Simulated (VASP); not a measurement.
# NbCrC3 (Pm-3m) in VASP: notebook

Runs on NbCrC3. Level: PBE. Tasks: single point, relaxation of cell and atoms.

Program: VASP 6.6.1. These are calculated values, not measurements. Logs are shortened: lines on timing, memory, paths and dates and some standing lists are left out, and cuts for length are marked.

### Step 1. The cell of the first run

It takes space group Pm-3m (No. 221, cubic). The conventional cell has a = 3.720 Å, b = 3.720 Å, c = 3.720 Å, α = 90.00°, β = 90.00°, γ = 90.00°. Nb (site symmetry m-3m) has 12 C at 2.63 Å and 8 Cr at 3.22 Å within 3.5 Å. Cr (site symmetry m-3m) has 6 C at 1.86 Å within 2.5 Å. C (site symmetry 4/mmm) has 2 Cr at 1.86 Å within 2.5 Å.

The cell was built from a structure type or drawn by symmetry, and may not be a known phase.

### Step 2. Single point, PBE, collinear spin, ferromagnetic start

INCAR

```
SYSTEM = NbCrC3
ALGO = Normal
EDIFF = 1E-7
ENCUT = 520
GGA = PE
ISIF = 2
ISMEAR = 0
ISPIN = 2
LASPH = .True.
LCHARG = .False.
LMAXMIX = 4
LORBIT = 11
LREAL = .False.
LWAVE = .False.
MAGMOM = 0 3 0 0 0
NBANDS = 30
NELM = 150
PREC = Accurate
SIGMA = 0.1
```

KPOINTS

```
k-points
0
Gamma
  4 4 4
  0 0 0
```

POSCAR

```
NbCrC3
1.0
    3.7202269094      0.0000000000      0.0000000000
    0.0000000000      3.7202269094      0.0000000000
    0.0000000000      0.0000000000      3.7202269094
Nb Cr C
1 1 3
Direct
    0.0000000000      0.0000000000      0.0000000000
    0.5000000000      0.5000000000      0.5000000000
    0.0000000000      0.5000000000      0.5000000000
    0.5000000000      0.0000000000      0.5000000000
    0.5000000000      0.5000000000      0.0000000000
```

Potentials or basis: VASP PAW PBE potentials, release 64 (Nb_sv, Cr_pv, C).

On the command line:

```
$ cat potpaw_PBE.64/Nb_sv/POTCAR potpaw_PBE.64/Cr_pv/POTCAR potpaw_PBE.64/C/POTCAR > POTCAR
$ mpirun -np 1 vasp_std > vasp.out
```

OUTCAR:

```text
SYSTEM = NbCrC3
   EDIFF = 1E-7
   ENCUT = 520
   GGA = PE
   ISIF = 2
   ISMEAR = 0
   ISPIN = 2
   LASPH = .True.
   LORBIT = 11
   LREAL = .False.
   NELM = 150
   PREC = Accurate

 ion  position               nearest neighbor table
   1  0.000  0.000  0.000-
   2  0.500  0.500  0.500-   3 1.86   4 1.86   5 1.86   5 1.86   4 1.86   3 1.86
   3  0.000  0.500  0.500-   2 1.86   2 1.86
   4  0.500  0.000  0.500-   2 1.86   2 1.86
   5  0.500  0.500  0.000-   2 1.86   2 1.86

  LATTYP: Found a simple cubic cell.
 ALAT       =     3.7202269094

  Lattice vectors:

 A1 = (   3.7202269094,   0.0000000000,   0.0000000000)
 A2 = (   0.0000000000,   3.7202269094,   0.0000000000)
 A3 = (   0.0000000000,   0.0000000000,   3.7202269094)

Analysis of symmetry for initial positions (statically):
=====================================================================
 Subroutine PRICEL returns:
 Original cell was already a primitive cell.

 Routine SETGRP: Setting up the symmetry group for a
 simple cubic supercell.

 Subroutine GETGRP returns: Found 48 space group operations
 (whereof 48 operations were pure point group operations)
 out of a pool of 48 trial point group operations.

The static configuration has the point symmetry O_h .

Analysis of symmetry for dynamics (positions and initial velocities):
=====================================================================
 Subroutine PRICEL returns:
 Original cell was already a primitive cell.

 Routine SETGRP: Setting up the symmetry group for a
 simple cubic supercell.

 Subroutine GETGRP returns: Found 48 space group operations
 (whereof 48 operations were pure point group operations)
 out of a pool of 48 trial point group operations.

The dynamic configuration has the point symmetry O_h .

Analysis of structural, dynamic, and magnetic symmetry:
=====================================================================
 Subroutine PRICEL returns:
 Original cell was already a primitive cell.

 Routine SETGRP: Setting up the symmetry group for a
 simple cubic supercell.

 Subroutine GETGRP returns: Found 48 space group operations
 (whereof 48 operations were pure point group operations)
 out of a pool of 48 trial point group operations.

The overall configuration has the point symmetry O_h .

 Subroutine INISYM returns: Found 48 space group operations
 (whereof 48 operations are pure point group operations),
 and found     1 'primitive' translations

----------------------------------------------------------------------------------------

                                     Primitive cell

  volume of cell :      51.4883

  direct lattice vectors                    reciprocal lattice vectors
     3.720226909  0.000000000  0.000000000     0.268800808  0.000000000  0.000000000
     0.000000000  3.720226909  0.000000000     0.000000000  0.268800808  0.000000000
     0.000000000  0.000000000  3.720226909     0.000000000  0.000000000  0.268800808

  length of vectors
     3.720226909  3.720226909  3.720226909     0.268800808  0.268800808  0.268800808

  position of ions in fractional coordinates (direct lattice)
     0.000000000  0.000000000  0.000000000
     0.500000000  0.500000000  0.500000000
     0.000000000  0.500000000  0.500000000
     0.500000000  0.000000000  0.500000000
     0.500000000  0.500000000  0.000000000

  ion indices of the primitive-cell ions
   primitive index   ion index
                 1           1
                 2           2
                 3           3
                 4           4
                 5           5

----------------------------------------------------------------------------------------

 KPOINTS: k-points

Automatic generation of k-mesh.
 Grid dimensions read from file:
 generate k-points for:    4    4    4

 Generating k-lattice:

  Cartesian coordinates                     Fractional coordinates (reciprocal lattice)
     0.067200202  0.000000000  0.000000000     0.250000000  0.000000000  0.000000000
     0.000000000  0.067200202  0.000000000     0.000000000  0.250000000  0.000000000
     0.000000000  0.000000000  0.067200202     0.000000000  0.000000000  0.250000000

  Length of vectors
     0.067200202  0.067200202  0.067200202

  Shift w.r.t. Gamma in fractional coordinates (k-lattice)
     0.000000000  0.000000000  0.000000000

 Subroutine IBZKPT returns following result:
 ===========================================

 Found     10 irreducible k-points:

 Following reciprocal coordinates:
            Coordinates               Weight
  0.000000  0.000000  0.000000      1.000000
  0.250000  0.000000  0.000000      6.000000
  0.500000  0.000000  0.000000      3.000000
  0.250000  0.250000  0.000000     12.000000
  0.500000  0.250000  0.000000     12.000000
  0.500000  0.500000  0.000000      3.000000
  0.250000  0.250000  0.250000      8.000000
  0.500000  0.250000  0.250000     12.000000
  0.500000  0.500000  0.250000      6.000000
  0.500000  0.500000  0.500000      1.000000
   k-points           NKPTS =     10   k-points in BZ     NKDIM =     10   number of bands    NBANDS=     30
   number of dos      NEDOS =    301   number of ions     NIONS =      5
   total plane-waves  NPLWV =  21952
   dimension x,y,z NGX =    28 NGY =   28 NGZ =   28
   dimension x,y,z NGXF=    56 NGYF=   56 NGZF=   56
   ions per type =               1   1   3
   NGX,Y,Z   is equivalent  to a cutoff of  12.51, 12.51, 12.51 a.u.
   NGXF,Y,Z  is equivalent  to a cutoff of  25.02, 25.02, 25.02 a.u.
 SYSTEM =  NbCrC3
   PREC   = accura    normal or accurate (medium, high low for compatibility)
   ISTART =      0    job   : 0-new  1-cont  2-samecut
   ICHARG =      2    charge: 1-file 2-atom 10-const
   ISPIN  =      2    spin polarized calculation?
   LNONCOLLINEAR =      F non collinear calculations
   LSORBIT =      F    spin-orbit coupling
   LASPH  =      T    aspherical Exc in radial PAW
   ENCUT  =  520.0 eV  38.22 Ry    6.18 a.u.   6.92  6.92  6.92*2*pi/ulx,y,z
   NELM   =    150;   NELMIN=  2; NELMDL= -5     # of ELM steps
   EDIFF  = 0.1E-06   stopping-criterion for ELM
   LREAL  =      F    real-space projection
   EDIFFG = 0.1E-05   stopping-criterion for IOM
   NSW    =      0    number of steps for IOM
   IBRION =     -1    ionic relax: 0-MD 1-quasi-New 2-CG
   NFREE  =      0    steps in history (QN), initial steepest desc. (CG)
   ISIF   =      2    stress and relaxation
   ISYM   =      2    0-nonsym 1-usesym 2-fastsym
   POTIM  = 0.5000    time-step for ionic-motion
   TEBEG  =    0.0;   TEEND  =   0.0 temperature during run
   PSTRESS=    0.0 pullay stress
   NELECT =      37.0000    total number of electrons
   NUPDOWN=      -1.0000    fix difference up-down
   EMIN   =  10.00;   EMAX   =-10.00  energy-range for DOS
   EFERMI =   0.00;   METHOD = LEGACY
   ISMEAR =     0;   SIGMA  =   0.10  broadening in eV -4-tet -1-fermi 0-gaus
   EFERMI_NEDOS =   21; number of points for ismear=-14 and -15
   IALGO  =     38    algorithm
   IMIX   =      4    mixing-type and parameters
     AMIX     =   0.40;   BMIX     =  1.00
     AMIX_MAG =   1.60;   BMIX_MAG =  1.00
  volume/ion in A,a.u.               =      10.30        69.49
  Fermi-wavevector in a.u.,A,eV,Ry     =   1.466356  2.771010 29.255231  2.150199
  Thomas-Fermi vector in A             =   2.582103
   LORBIT       =     11    0 simple, 1 ext, 2 COOP (PROOUT), +10 PAW based schemes
   GGA     = PE    functional components
   LHFCALC =     F    Hartree Fock is set to
   AEXX    =    0.0000 exact exchange contribution
   IVDW    =     0    specifies the selected vdW correction
   LEPSILON=     F    determine dielectric tensor
   LRPA    =     F    only Hartree local field effects (RPA)
 spin polarized calculation
 Gauss-broadening in eV      SIGMA  =   0.10
  energy-cutoff  :      520.00
  volume of cell :       51.49
 maximum number of plane-waves:      1406
 NGX is ok and might be reduce to    28
   NGX = 13   NGY = 13   NGZ = 13

 number of electron      37.0000018 magnetization       0.0011205

 number of electron      37.0000018 magnetization      -0.0000934

 Free energy of the ion-electron system (eV)
  ---------------------------------------------------
  ext. energy  EPLUGINS =         0.00000000
  ---------------------------------------------------
  free energy    TOTEN  =       -40.47892248 eV

  energy without entropy =      -40.46398667  energy(sigma->0) =      -40.47145457

 E-fermi :   9.9028     XC(G=0): -12.6317

 val. band max:        9.8878341915   @ k =   0.5000   0.5000   0.0000
 cond. band min:       9.9031270483   @ k =   0.5000   0.0000   0.0000
 fundamental gap:      0.0152928568
 Fermi energy:         9.9027971570

 spin component 1

 k-point     1 :       0.0000    0.0000    0.0000
  band No.  band energies     occupation
      1     -46.6306      1.00000
      2     -33.9037      1.00000
      3     -33.9037      1.00000
      4     -33.9037      1.00000
      5     -22.5702      1.00000
      6     -22.5702      1.00000
[... 319 lines left out ...]
     29      16.3412      0.00000
     30      19.2683      0.00000
 Fermi energy:         9.9027971570

 spin component 2

 k-point     1 :       0.0000    0.0000    0.0000
  band No.  band energies     occupation
      1     -46.6306      1.00000
      2     -33.9037      1.00000
      3     -33.9037      1.00000
      4     -33.9037      1.00000
      5     -22.5703      1.00000
      6     -22.5703      1.00000
[... 319 lines left out ...]
     29      16.3413      0.00000
     30      19.2683      0.00000

------------------------ aborting loop because EDIFF is reached ----------------------------------------

  FORCE on cell =-STRESS in cart. coord.  units (eV):
  Direction    XX          YY          ZZ          XY          YZ          ZX
  --------------------------------------------------------------------------------------
  -------------------------------------------------------------------------------------
  Total       -0.1238634     -0.1238634     -0.1238634     -0.0000000     -0.0000000     -0.0000000
  in kB       -3.8542965     -3.8542965     -3.8542965     -0.0000000     -0.0000000     -0.0000000
  external PRESSURE =      -3.8542965 kB  Pullay stress =       0.0000000 kB

 VOLUME and BASIS-vectors are now :
 -----------------------------------------------------------------------------
  energy-cutoff  :      520.00
  volume of cell :       51.49
      direct lattice vectors                 reciprocal lattice vectors
     3.720226909  0.000000000  0.000000000     0.268800808  0.000000000  0.000000000
     0.000000000  3.720226909  0.000000000     0.000000000  0.268800808  0.000000000
     0.000000000  0.000000000  3.720226909     0.000000000  0.000000000  0.268800808

 POSITION                                       TOTAL-FORCE (eV/Angst)
 -----------------------------------------------------------------------------------
      0.00000      0.00000      0.00000         0.000000      0.000000      0.000000
      1.86011      1.86011      1.86011         0.000000      0.000000      0.000000
      0.00000      1.86011      1.86011         0.000000      0.000000      0.000000
      1.86011      0.00000      1.86011         0.000000      0.000000      0.000000
      1.86011      1.86011      0.00000         0.000000      0.000000      0.000000
 -----------------------------------------------------------------------------------
    total drift:                                0.000000      0.000000      0.000000

  FREE ENERGIE OF THE ION-ELECTRON SYSTEM (eV)
  ---------------------------------------------------
  free  energy   TOTEN  =       -40.4789224795 eV

  energy  without entropy=      -40.4639866684  energy(sigma->0) =      -40.47145457

 total charge

# of ion       s       p       d       tot
------------------------------------------
    1        2.105   5.968   2.211  10.285
    2        0.506   6.710   4.633  11.848
    3        0.942   1.386   0.000   2.328
    4        0.942   1.386   0.000   2.328
    5        0.942   1.386   0.000   2.328
--------------------------------------------------
tot          5.438  16.836   6.844  29.118

 magnetization (x)

# of ion       s       p       d       tot
------------------------------------------
    1       -0.000  -0.000  -0.000  -0.000
    2        0.000   0.000   0.000   0.000
    3        0.000   0.000   0.000   0.000
    4        0.000   0.000   0.000   0.000
    5        0.000   0.000   0.000   0.000
--------------------------------------------------
tot         -0.000   0.000  -0.000  -0.000
```

Run time: 63 s. Hardware: 1 thread of Intel Xeon Platinum 8259CL at 2.50GHz (Skylake/Cascade Lake), shared host; peak memory 0.18 GiB.

Results:

```
Free energy                                           : -40.4789 eV
Pressure                                              : -0.4 GPa
Net moment                                            : 0.00 μB per cell
Valence electrons inside the program's atomic spheres : Nb 10.29; Cr 11.85; C 2.33
```

Caveat: the k points lie up to 0.42 Å⁻¹ apart.

### Step 3. Single point, PBE

This run uses another cell than the first one, of 10.32 Å³/atom.

INCAR

```
SYSTEM = NbCrC3
PREC     = Accurate       ! precision mode
ENCUT    = 520            ! plane-wave cutoff, eV
EDIFF    = 1E-7           ! SCF threshold, eV
ISMEAR   = 0              ! smearing method
SIGMA    = 0.1            ! smearing width, eV
LREAL    = .False.        ! projectors in reciprocal space
LASPH    = .True.         ! aspherical terms in the spheres
NELM     = 60             ! most SCF steps
ALGO     = Normal         ! electronic algorithm
ISIF     = 2              ! what is computed and relaxed
LWAVE    = .False.        ! write WAVECAR
LCHARG   = .True.         ! write CHGCAR
GGA      = PE             ! functional
LELF     = .True.         ! ELF
LVHAR    = .True.       
NBANDS   = 26             ! bands
```

KPOINTS

```
regular mesh
0
Gamma
  10 10 10
  0 0 0
```

Changes to POSCAR since step 2:

```diff
@@ -2,5 +2,5 @@
 1.0
-    3.7202269094      0.0000000000      0.0000000000
-    0.0000000000      3.7202269094      0.0000000000
-    0.0000000000      0.0000000000      3.7202269094
+    3.7232970283      0.0000000000      0.0000000000
+    0.0000000000      3.7232970283      0.0000000000
+    0.0000000000      0.0000000000      3.7232970283
 Nb Cr C
```

Potentials or basis: VASP PAW PBE potentials, release 64 (Nb_sv, Cr_pv, C).

On the command line:

```
$ cat potpaw_PBE.64/Nb_sv/POTCAR potpaw_PBE.64/Cr_pv/POTCAR potpaw_PBE.64/C/POTCAR > POTCAR
$ mpirun -np 1 vasp_std > vasp.out
```

OUTCAR:

```text
SYSTEM = NbCrC3
   PREC = Accurate
   ENCUT = 520
   EDIFF = 1E-7
   ISMEAR = 0
   LREAL = .False.
   LASPH = .True.
   NELM = 60
   ISIF = 2
   GGA = PE

 ion  position               nearest neighbor table
   1  0.000  0.000  0.000-
   2  0.500  0.500  0.500-   3 1.86   4 1.86   5 1.86   5 1.86   4 1.86   3 1.86
   3  0.000  0.500  0.500-   2 1.86   2 1.86
   4  0.500  0.000  0.500-   2 1.86   2 1.86
   5  0.500  0.500  0.000-   2 1.86   2 1.86

  LATTYP: Found a simple cubic cell.
[... 898 lines left out ...]
  --------------------------------------------------------------------------------------
  -------------------------------------------------------------------------------------
  Total       -0.0708974     -0.0708974     -0.0708974      0.0000000      0.0000000     -0.0000000
  in kB       -2.2006859     -2.2006859     -2.2006859      0.0000000      0.0000000     -0.0000000
  external PRESSURE =      -2.2006859 kB  Pullay stress =       0.0000000 kB

 VOLUME and BASIS-vectors are now :
 -----------------------------------------------------------------------------
  energy-cutoff  :      520.00
  volume of cell :       51.62
      direct lattice vectors                 reciprocal lattice vectors
     3.723297028  0.000000000  0.000000000     0.268579163  0.000000000  0.000000000
     0.000000000  3.723297028  0.000000000     0.000000000  0.268579163  0.000000000
     0.000000000  0.000000000  3.723297028     0.000000000  0.000000000  0.268579163

 POSITION                                       TOTAL-FORCE (eV/Angst)
 -----------------------------------------------------------------------------------
      0.00000      0.00000      0.00000         0.000000      0.000000      0.000000
      1.86165      1.86165      1.86165         0.000000      0.000000      0.000000
      0.00000      1.86165      1.86165         0.000000      0.000000      0.000000
      1.86165      0.00000      1.86165         0.000000      0.000000      0.000000
      1.86165      1.86165      0.00000         0.000000      0.000000      0.000000
 -----------------------------------------------------------------------------------
    total drift:                                0.000000      0.000000      0.000000

  FREE ENERGIE OF THE ION-ELECTRON SYSTEM (eV)
  ---------------------------------------------------
  free  energy   TOTEN  =       -40.4202719772 eV

  energy  without entropy=      -40.4025758451  energy(sigma->0) =      -40.41142391
```

stdout:

```text
POSCAR found type information on POSCAR NbCrC
 POSCAR found :  3 types and       5 ions
 scaLAPACK will be used
 LDA part: xc-table for (Slater+PW92), standard interpolation
 POSCAR, INCAR and KPOINTS ok, starting setup
 FFT: planning ... GRIDC
 FFT: planning ... GRID_SOFT
 FFT: planning ... GRID
 WAVECAR not read
 entering main loop
```

Run time: 94 s. Hardware: 1 thread of Intel Xeon Platinum 8259CL at 2.50GHz (Skylake/Cascade Lake), shared host; peak memory 0.21 GiB.

Results:

* Free energy: -40.4203 eV
* Pressure: -0.2 GPa
* Band gap on the k mesh: zero (an odd number of electrons rules out a gap without spin polarisation)

Levels at points of the mesh, in eV from the Fermi level:
```csv
k point,band 16,band 17,band 18,band 19,band 20,band 21,band 22,band 23
"(0.00, 0.00, 0.00)",-1.86,-1.06,-1.06,-0.16,-0.16,-0.16,0.73,0.73
"(0.50, 0.00, 0.00)",-3.88,-1.89,-1.26,0.00,0.65,0.65,0.91,2.52
"(0.50, 0.50, 0.00)",-1.25,-1.23,-1.23,-0.14,-0.02,0.76,0.76,1.42
"(0.50, 0.50, 0.50)",-4.98,0.90,0.90,1.54,1.54,1.54,1.89,1.89
```

Caveat: the run has no spin polarisation.

(Continued in part 2 of 2.)
